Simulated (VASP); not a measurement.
# ZnSi2N (P3m1) in VASP: notebook

The runs below take ZnSi2N through single point, with PBE.

Everything below comes from runs of VASP 6.6.1. Logs are shortened: lines on timing, memory, paths and dates and some standing lists are left out, and cuts for length are marked.

**1. The cell of the first run**

It takes space group P3m1 (No. 156, trigonal). The conventional cell has a = 2.800 Å, b = 2.800 Å, c = 7.685 Å, α = 90.00°, β = 90.00°, γ = 120.00°. Within 3.2 Å of Zn (site symmetry 3m) lie 4 Si at 2.42 to 2.90 Å and 6 Zn at 2.80 Å. Within 2.5 Å of Si (site symmetry 3m) lie 3 N at 1.82 Å and 1 Zn at 2.42 Å. Si (site symmetry 3m) has 1 N at 2.02 Å and 6 Si at 2.80 Å and 3 Zn at 2.90 Å within 3.0 Å. N (site symmetry 3m) has 4 Si at 1.82 to 2.02 Å within 2.4 Å.

The cell was generated, and may not be a known phase.

**2. Single point, PBE**

INCAR reads:

```
SYSTEM = ZnSi2N
ALGO = Normal
EDIFF = 1E-6
ENCUT = 600
GGA = PE
GGA_COMPAT = .FALSE.
ISIF = 2
ISMEAR = 0
LASPH = .TRUE.
LCHARG = .FALSE.
LREAL = .FALSE.
LWAVE = .FALSE.
NBANDS = 20
NELM = 120
PREC = Accurate
SIGMA = 0.1
```

KPOINTS reads:

```
k-points
0
G
  6 6 2
  0 0 0
```

POSCAR reads:

```
ZnSi2N
1.0
    2.7997029391      0.0000000000      0.0000000000
   -1.3998514695      2.4246138683      0.0000000000
    0.0000000000      0.0000000000      7.6846640864
Zn Si N
1 2 1
Direct
    0.6666666667      0.3333333333      0.2473015636
    0.6666666667      0.3333333333      0.9325795196
    0.3333333333      0.6666666667      0.5613259324
    0.3333333333      0.6666666667      0.8235731344
```

Potentials or basis: VASP PAW PBE potentials, release 64 (Zn, Si, N).

Run with:

```console
cat potpaw_PBE.64/Zn/POTCAR potpaw_PBE.64/Si/POTCAR potpaw_PBE.64/N/POTCAR > POTCAR
mpirun -np 1 vasp_std > vasp.out
```

OUTCAR:

```text
SYSTEM = ZnSi2N
   EDIFF = 1E-6
   ENCUT = 600
   GGA = PE
   ISIF = 2
   ISMEAR = 0
   LASPH = .TRUE.
   LREAL = .FALSE.
   NELM = 120
   PREC = Accurate

 ion  position               nearest neighbor table
   1  0.667  0.333  0.247-   2 2.42   3 2.90   3 2.90   3 2.90
   2  0.667  0.333  0.933-   4 1.82   4 1.82   4 1.82   1 2.42
   3  0.333  0.667  0.561-   4 2.02   1 2.90   1 2.90   1 2.90
   4  0.333  0.667  0.824-   2 1.82   2 1.82   2 1.82   3 2.02

  LATTYP: Found a hexagonal cell.
 ALAT       =     2.7997029391
 C/A-ratio  =     2.7448140941

  Lattice vectors:

 A1 = (   2.7997029391,   0.0000000000,   0.0000000000)
 A2 = (  -1.3998514695,   2.4246138683,   0.0000000000)
 A3 = (   0.0000000000,   0.0000000000,   7.6846640864)

Analysis of symmetry for initial positions (statically):
=====================================================================
 Subroutine PRICEL returns:
 Original cell was already a primitive cell.

 Routine SETGRP: Setting up the symmetry group for a
 hexagonal supercell.

 Subroutine GETGRP returns: Found  6 space group operations
 (whereof  6 operations were pure point group operations)
 out of a pool of 24 trial point group operations.

The static configuration has the point symmetry C_3v.

Analysis of symmetry for dynamics (positions and initial velocities):
=====================================================================
 Subroutine PRICEL returns:
 Original cell was already a primitive cell.

 Routine SETGRP: Setting up the symmetry group for a
 hexagonal supercell.

 Subroutine GETGRP returns: Found  6 space group operations
 (whereof  6 operations were pure point group operations)
 out of a pool of 24 trial point group operations.

The dynamic configuration has the point symmetry C_3v.

 Subroutine INISYM returns: Found  6 space group operations
 (whereof  6 operations are pure point group operations),
 and found     1 'primitive' translations

----------------------------------------------------------------------------------------

                                     Primitive cell

  volume of cell :      52.1650

  direct lattice vectors                    reciprocal lattice vectors
     2.799702939  0.000000000  0.000000000     0.357180752  0.206218403  0.000000000
    -1.399851469  2.424613868  0.000000000     0.000000000  0.412436806  0.000000000
     0.000000000  0.000000000  7.684664086     0.000000000  0.000000000  0.130129305

  length of vectors
     2.799702939  2.799702939  7.684664086     0.412436806  0.412436806  0.130129305

  position of ions in fractional coordinates (direct lattice)
     0.666666667  0.333333333  0.247301564
     0.666666667  0.333333333  0.932579520
     0.333333333  0.666666667  0.561325932
     0.333333333  0.666666667  0.823573134

  ion indices of the primitive-cell ions
   primitive index   ion index
                 1           1
                 2           2
                 3           3
                 4           4

----------------------------------------------------------------------------------------

 KPOINTS: k-points

Automatic generation of k-mesh.
 Grid dimensions read from file:
 generate k-points for:    6    6    2

 Generating k-lattice:

  Cartesian coordinates                     Fractional coordinates (reciprocal lattice)
     0.059530125  0.034369734  0.000000000     0.166666667  0.000000000  0.000000000
     0.000000000  0.068739468  0.000000000     0.000000000  0.166666667  0.000000000
     0.000000000  0.000000000  0.065064653     0.000000000  0.000000000  0.500000000

  Length of vectors
     0.068739468  0.068739468  0.065064653

  Shift w.r.t. Gamma in fractional coordinates (k-lattice)
     0.000000000  0.000000000  0.000000000

 Subroutine IBZKPT returns following result:
 ===========================================

 Found     14 irreducible k-points:

 Following reciprocal coordinates:
            Coordinates               Weight
  0.000000  0.000000  0.000000      1.000000
  0.166667  0.000000  0.000000      6.000000
  0.333333  0.000000  0.000000      6.000000
  0.500000  0.000000  0.000000      3.000000
  0.166667  0.166667  0.000000      6.000000
  0.333333  0.166667  0.000000     12.000000
  0.333333  0.333333  0.000000      2.000000
  0.000000  0.000000  0.500000      1.000000
  0.166667  0.000000  0.500000      6.000000
  0.333333  0.000000  0.500000      6.000000
  0.500000  0.000000  0.500000      3.000000
  0.166667  0.166667  0.500000      6.000000
  0.333333  0.166667  0.500000     12.000000
  0.333333  0.333333  0.500000      2.000000
   k-points           NKPTS =     14   k-points in BZ     NKDIM =     14   number of bands    NBANDS=     20
   number of dos      NEDOS =    301   number of ions     NIONS =      4
   total plane-waves  NPLWV =  36864
   dimension x,y,z NGX =    24 NGY =   24 NGZ =   64
   dimension x,y,z NGXF=    48 NGYF=   48 NGZF=  128
   ions per type =               1   2   1
   NGX,Y,Z   is equivalent  to a cutoff of  14.25, 14.25, 13.85 a.u.
   NGXF,Y,Z  is equivalent  to a cutoff of  28.50, 28.50, 27.69 a.u.
 SYSTEM =  ZnSi2N
   PREC   = accura    normal or accurate (medium, high low for compatibility)
   ISTART =      0    job   : 0-new  1-cont  2-samecut
   ICHARG =      2    charge: 1-file 2-atom 10-const
   ISPIN  =      1    spin polarized calculation?
   LNONCOLLINEAR =      F non collinear calculations
   LSORBIT =      F    spin-orbit coupling
   LASPH  =      T    aspherical Exc in radial PAW
   ENCUT  =  600.0 eV  44.10 Ry    6.64 a.u.   5.59  5.59 15.35*2*pi/ulx,y,z
   NELM   =    120;   NELMIN=  2; NELMDL= -5     # of ELM steps
   EDIFF  = 0.1E-05   stopping-criterion for ELM
   LREAL  =      F    real-space projection
   EDIFFG = 0.1E-04   stopping-criterion for IOM
   NSW    =      0    number of steps for IOM
   IBRION =     -1    ionic relax: 0-MD 1-quasi-New 2-CG
   NFREE  =      0    steps in history (QN), initial steepest desc. (CG)
   ISIF   =      2    stress and relaxation
   ISYM   =      2    0-nonsym 1-usesym 2-fastsym
   POTIM  = 0.5000    time-step for ionic-motion
   TEBEG  =    0.0;   TEEND  =   0.0 temperature during run
   PSTRESS=    0.0 pullay stress
   NELECT =      25.0000    total number of electrons
   NUPDOWN=      -1.0000    fix difference up-down
   EMIN   =  10.00;   EMAX   =-10.00  energy-range for DOS
   EFERMI =   0.00;   METHOD = LEGACY
   ISMEAR =     0;   SIGMA  =   0.10  broadening in eV -4-tet -1-fermi 0-gaus
   EFERMI_NEDOS =   21; number of points for ismear=-14 and -15
   IALGO  =     38    algorithm
   IMIX   =      4    mixing-type and parameters
     AMIX     =   0.40;   BMIX     =  1.00
     AMIX_MAG =   1.60;   BMIX_MAG =  1.00
  volume/ion in A,a.u.               =      13.04        88.01
  Fermi-wavevector in a.u.,A,eV,Ry     =   1.281135  2.420995 22.331349  1.641308
  Thomas-Fermi vector in A             =   2.413523
   LORBIT       =      0    0 simple, 1 ext, 2 COOP (PROOUT), +10 PAW based schemes
   GGA     = PE    functional components
   LHFCALC =     F    Hartree Fock is set to
   AEXX    =    0.0000 exact exchange contribution
   IVDW    =     0    specifies the selected vdW correction
   LEPSILON=     F    determine dielectric tensor
   LRPA    =     F    only Hartree local field effects (RPA)
 non-spin polarized calculation
 Gauss-broadening in eV      SIGMA  =   0.10
  energy-cutoff  :      600.00
  volume of cell :       52.17
 maximum number of plane-waves:      1770
 NGX is ok and might be reduce to    24
   NGX = 11   NGY = 11   NGZ = 31

 number of electron      24.9999998 magnetization

 Free energy of the ion-electron system (eV)
  ---------------------------------------------------
  ext. energy  EPLUGINS =         0.00000000
  ---------------------------------------------------
  free energy    TOTEN  =       -20.46116612 eV

  energy without entropy =      -20.45055802  energy(sigma->0) =      -20.45586207

 E-fermi :   7.4617     XC(G=0): -11.2201

 val. band max:        7.4573426341   @ k =   0.3333   0.1667   0.0000
 cond. band min:       8.0124663660   @ k =   0.5000   0.0000   0.5000
 fundamental gap:      0.5551237319
 Fermi energy:         7.4616891062

 k-point     1 :       0.0000    0.0000    0.0000
  band No.  band energies     occupation
      1     -12.3470      2.00000
      2      -4.5272      2.00000
      3      -2.6246      2.00000
      4      -0.4353      2.00000
      5       0.1033      2.00000
      6       0.1033      2.00000
[... 12 lines left out ...]
     19      16.6682      0.00000
     20      19.4829      0.00000

 k-point     2 :       0.1667    0.0000    0.0000
  band No.  band energies     occupation
      1     -11.8731      2.00000
      2      -3.9080      2.00000
      3      -2.0432      2.00000
      4      -0.2624      2.00000
      5       0.0620      2.00000
      6       0.2390      2.00000
[... 12 lines left out ...]
     19      15.9963      0.00000
     20      16.9247      0.00000

 k-point     3 :       0.3333    0.0000    0.0000
  band No.  band energies     occupation
      1     -10.6454      2.00000
      2      -2.2031      2.00000
      3      -1.8991      2.00000
      4      -0.3723      2.00000
      5      -0.1580      2.00000
      6       0.0557      2.00000
[... 12 lines left out ...]
     19      15.2249      0.00000
     20      15.9308      0.00000

 k-point     4 :       0.5000    0.0000    0.0000
  band No.  band energies     occupation
      1      -9.7383      2.00000
      2      -3.4357      2.00000
      3      -0.6831      2.00000
      4      -0.3978      2.00000
      5       0.0481      2.00000
      6       0.1430      2.00000
[... 12 lines left out ...]
     19      14.2134      0.00000
     20      14.7746      0.00000

 k-point     5 :       0.1667    0.1667    0.0000
  band No.  band energies     occupation
      1     -11.0110      2.00000
      2      -2.7281      2.00000
      3      -1.3341      2.00000
      4      -0.0962      2.00000
      5      -0.0142      2.00000
      6       0.0186      2.00000
[... 12 lines left out ...]
     19      15.4228      0.00000
     20      16.2644      0.00000

 k-point     6 :       0.3333    0.1667    0.0000
  band No.  band energies     occupation
      1      -9.8081      2.00000
      2      -2.6908      2.00000
      3      -0.8605      2.00000
      4      -0.1967      2.00000
      5       0.0364      2.00000
      6       0.1083      2.00000
[... 12 lines left out ...]
     19      14.1432      0.00000
     20      15.9584      0.00000

 k-point     7 :       0.3333    0.3333    0.0000
  band No.  band energies     occupation
      1      -9.3242      2.00000
      2      -2.2563      2.00000
      3      -1.3671      2.00000
      4      -0.1878      2.00000
      5       0.0579      2.00000
      6       0.1064      2.00000
[... 12 lines left out ...]
     19      14.1226      0.00000
     20      14.9398      0.00000

 k-point     8 :       0.0000    0.0000    0.5000
  band No.  band energies     occupation
      1     -12.3455      2.00000
      2      -4.7785      2.00000
      3      -1.3979      2.00000
      4      -0.6899      2.00000
      5       0.1033      2.00000
      6       0.1033      2.00000
[... 12 lines left out ...]
     19      16.6651      0.00000
     20      19.2829      0.00000

 k-point     9 :       0.1667    0.0000    0.5000
  band No.  band energies     occupation
      1     -11.8718      2.00000
      2      -4.1452      2.00000
      3      -1.0084      2.00000
      4      -0.2913      2.00000
      5       0.0511      2.00000
      6       0.2390      2.00000
[... 12 lines left out ...]
     19      16.1401      0.00000
     20      17.3760      0.00000

 k-point    10 :       0.3333    0.0000    0.5000
  band No.  band energies     occupation
      1     -10.6447      2.00000
      2      -2.3950      2.00000
      3      -1.8056      2.00000
      4      -0.3022      2.00000
      5      -0.2056      2.00000
      6       0.1905      2.00000
[... 12 lines left out ...]
     19      15.6063      0.00000
     20      15.8970      0.00000

 k-point    11 :       0.5000    0.0000    0.5000
  band No.  band energies     occupation
      1      -9.7382      2.00000
      2      -3.4273      2.00000
      3      -0.6289      2.00000
      4      -0.3490      2.00000
      5      -0.2226      2.00000
      6       0.1631      2.00000
[... 12 lines left out ...]
     19      15.1580      0.00000
     20      15.2605      0.00000

 k-point    12 :       0.1667    0.1667    0.5000
  band No.  band energies     occupation
      1     -11.0101      2.00000
      2      -2.9343      2.00000
      3      -0.9590      2.00000
      4      -0.0976      2.00000
      5      -0.0455      2.00000
      6      -0.0119      2.00000
[... 12 lines left out ...]
     19      15.2953      0.00000
     20      16.1131      0.00000

 k-point    13 :       0.3333    0.1667    0.5000
  band No.  band energies     occupation
      1      -9.8078      2.00000
      2      -2.6796      2.00000
      3      -0.8991      2.00000
      4      -0.2033      2.00000
      5      -0.1492      2.00000
      6       0.1829      2.00000
[... 12 lines left out ...]
     19      14.7562      0.00000
     20      14.9264      0.00000

 k-point    14 :       0.3333    0.3333    0.5000
  band No.  band energies     occupation
      1      -9.3242      2.00000
      2      -2.2432      2.00000
      3      -1.3724      2.00000
      4      -0.0295      2.00000
      5       0.0096      2.00000
      6       0.0825      2.00000
[... 12 lines left out ...]
     19      14.6774      0.00000
     20      15.9347      0.00000

------------------------ aborting loop because EDIFF is reached ----------------------------------------

  FORCE on cell =-STRESS in cart. coord.  units (eV):
  Direction    XX          YY          ZZ          XY          YZ          ZX
  --------------------------------------------------------------------------------------
  -------------------------------------------------------------------------------------
  Total        0.1968306      0.1968306      0.5408021      0.0000000     -0.0000000     -0.0000000
  in kB        6.0453811      6.0453811     16.6099952      0.0000000     -0.0000000     -0.0000000
  external PRESSURE =       9.5669191 kB  Pullay stress =       0.0000000 kB

 VOLUME and BASIS-vectors are now :
 -----------------------------------------------------------------------------
  energy-cutoff  :      600.00
  volume of cell :       52.17
      direct lattice vectors                 reciprocal lattice vectors
     2.799702939  0.000000000  0.000000000     0.357180752  0.206218403  0.000000000
    -1.399851469  2.424613868  0.000000000     0.000000000  0.412436806  0.000000000
     0.000000000  0.000000000  7.684664086     0.000000000  0.000000000  0.130129305

 POSITION                                       TOTAL-FORCE (eV/Angst)
 -----------------------------------------------------------------------------------
      1.39985      0.80820      1.90043         0.000000     -0.000000     -0.052186
      1.39985      0.80820      7.16656         0.000000      0.000000     -0.111336
     -0.00000      1.61641      4.31360        -0.000000      0.000000      0.159021
     -0.00000      1.61641      6.32888        -0.000000      0.000000      0.004500
 -----------------------------------------------------------------------------------
    total drift:                                0.000000     -0.000000     -0.000721

  FREE ENERGIE OF THE ION-ELECTRON SYSTEM (eV)
  ---------------------------------------------------
  free  energy   TOTEN  =       -20.4611661236 eV

  energy  without entropy=      -20.4505580225  energy(sigma->0) =      -20.45586207
```

Run time: 14 s. Hardware: 1 thread of Intel Xeon 8481C, shared host; peak memory 0.18 GiB.

What came out:

| Property | Result |
| --- | --- |
| Free energy | -20.4612 eV |
| Pressure | 1.0 GPa |
| Largest force | 0.159 eV/Å |
| Band gap on the k mesh | zero (an odd number of electrons rules out a gap without spin polarisation) |

Forces in eV/Å, atoms in the order of the input:
```
Zn   0.000  0.000 -0.052
Si   0.000  0.000 -0.111
Si   0.000  0.000  0.159
N    0.000  0.000  0.004
```

Caveat: the k points lie up to 0.43 Å⁻¹ apart, too coarse for converged energies and pressures of a metal; an odd number of electrons without spin polarisation forces a metal; a magnetic or distorted state may lie lower.

**3. Single point, PBE**

This run uses another cell than the first one, of 13.27 Å³/atom.

INCAR reads:

```
SYSTEM = ZnSi2N
PREC = Accurate ; ENCUT = 600
EDIFF = 1E-6 ; ISMEAR = 0
SIGMA = 0.1 ; LREAL = .False.
LASPH = .True. ; NELM = 120
ALGO = Normal ; ISIF = 2
LWAVE = .False. ; LCHARG = .True.
GGA = PE ; LELF = .True.
LVHAR = .True. ; NBANDS = 20
GGA_COMPAT = .False.
```

KPOINTS reads:

```
Automatic mesh
0
Gamma
  6 6 2
  0 0 0
```

POSCAR reads:

```
ZnSi2N
1.0
    2.8019422113      0.0000000000      0.0000000000
   -1.4009711056      2.4265531349      0.0000000000
    0.0000000000      0.0000000000      7.8097252223
Zn Si N
1 2 1
Direct
    0.6666666667      0.3333333333      0.2437187731
    0.6666666667      0.3333333333      0.9308208750
    0.3333333333      0.6666666667      0.5673384412
    0.3333333333      0.6666666667      0.8229020606
```

Potentials or basis: VASP PAW PBE potentials, release 64 (Zn, Si, N).

Run with:

```console
cat potpaw_PBE.64/Zn/POTCAR potpaw_PBE.64/Si/POTCAR potpaw_PBE.64/N/POTCAR > POTCAR
mpirun -np 1 vasp_std > vasp.out
```

It took 13 s on 1 thread of Intel Xeon 8481C, shared host; peak memory 0.19 GiB.

Results (log left out):

```
Free energy            : -20.4713 eV
Pressure               : 0.1 GPa
Largest force          : 0.012 eV/Å
Band gap on the k mesh : zero (an odd number of electrons rules out a gap without spin polarisation)
```

Forces on the atoms (eV/Å):
```
Zn   0.000  0.000  0.012
Si   0.000  0.000 -0.011
Si   0.000  0.000  0.007
N    0.000  0.000 -0.007
```

Levels at points of the mesh, in eV from the Fermi level:
| k point | band 10 | band 11 | band 12 | band 13 | band 14 | band 15 |
| --- | --- | --- | --- | --- | --- | --- |
| (0.00, 0.00, 0.00) | -4.05 | -3.79 | -3.79 | 3.43 | 4.48 | 7.37 |
| (0.50, 0.00, 0.00) | -4.69 | -4.26 | -2.86 | -0.46 | 1.05 | 2.13 |
| (0.00, 0.00, 0.50) | -3.79 | -3.79 | -1.16 | 0.82 | 4.94 | 7.86 |
| (0.50, 0.00, 0.50) | -4.72 | -3.82 | -2.47 | -1.55 | 0.58 | 2.65 |

Caveat: the k points lie up to 0.43 Å⁻¹ apart, too coarse for converged energies and pressures of a metal; an odd number of electrons without spin polarisation forces a metal; a magnetic or distorted state may lie lower.

The gap in the log of VASP goes by the Fermi energy; the results here count the filled bands.